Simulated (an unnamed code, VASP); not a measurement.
**Ti3SnO8 in VASP and in the unnamed code**

```
Ti Sn O
1.0
     3.83979   -0.00032   -0.00017
    -0.00034    3.83973   -0.00026
    -0.00042   -0.00065   10.03924
Ti Sn O
3 1 8
Cartesian
  -0.0009 0.0006 0.0001
  3.8404 1.9201 2.3816
  1.9186 3.8385 7.6571
  1.9200 1.9189 5.0194
  3.8401 3.8397 1.9816
  1.9184 1.9189 7.1950
  0.0002 1.9185 4.4080
  1.9186 3.8395 9.6362
  -0.0007 1.9202 0.4025
  1.9202 3.8387 5.6307
  3.8389 -0.0016 8.0570
  1.9201 1.9205 2.8438
```

Change from the starting cell: cell x1, atoms moved at random (sigma 0.1 Å) and cell strained at random (1.5 %), then relaxed without symmetry.

Alike in both runs: functional PBE; k mesh 4 × 4 × 2; occupations gaussian, width 0.1 eV; no spin polarisation.

The unnamed code relaxed the structure, and its values are those at the end. VASP's run is a single point on that final structure, the one shown.

```csv
,VASP,unnamed code
version,VASP 6.6.1,unnamed code
potentials or method,"VASP PAW PBE potentials, release 64 (Ti_sv, Sn_d, O), cutoff 520 eV","scalar-relativistic, plane waves, PAW"
valence electrons in the cell,98,98
```

The unnamed code gave:

- gap on the k mesh at the Fermi level (eV): 2.13
- least direct gap on the mesh (eV): 2.29
- pressure (GPa): 0.0
- rms of the force components (eV/Å): 0.002

Task: Which values does VASP return?

Result: gap on the k mesh at the Fermi level (eV): 2.11; least direct gap on the mesh (eV): 2.27; pressure (GPa): 0.6; rms of the force components (eV/Å): 0.010.

With one functional, cell and mesh, what is left measures potentials, basis and numerics.

Cost of the runs:

- unnamed code: 34 s of wall time on 4 threads of an Intel Xeon 6975P-C (Granite Rapids), started by `dft run input.yaml --threads 4 --pin off --max-ram 8192MiB --backend cpu --events-out ev --progress --plain --runs-dir out`.

Each time is that of a single run on a host shared with other jobs, which can slow it. The unnamed code's time covers its whole relaxation, of 10 steps. The unnamed code was a development build.
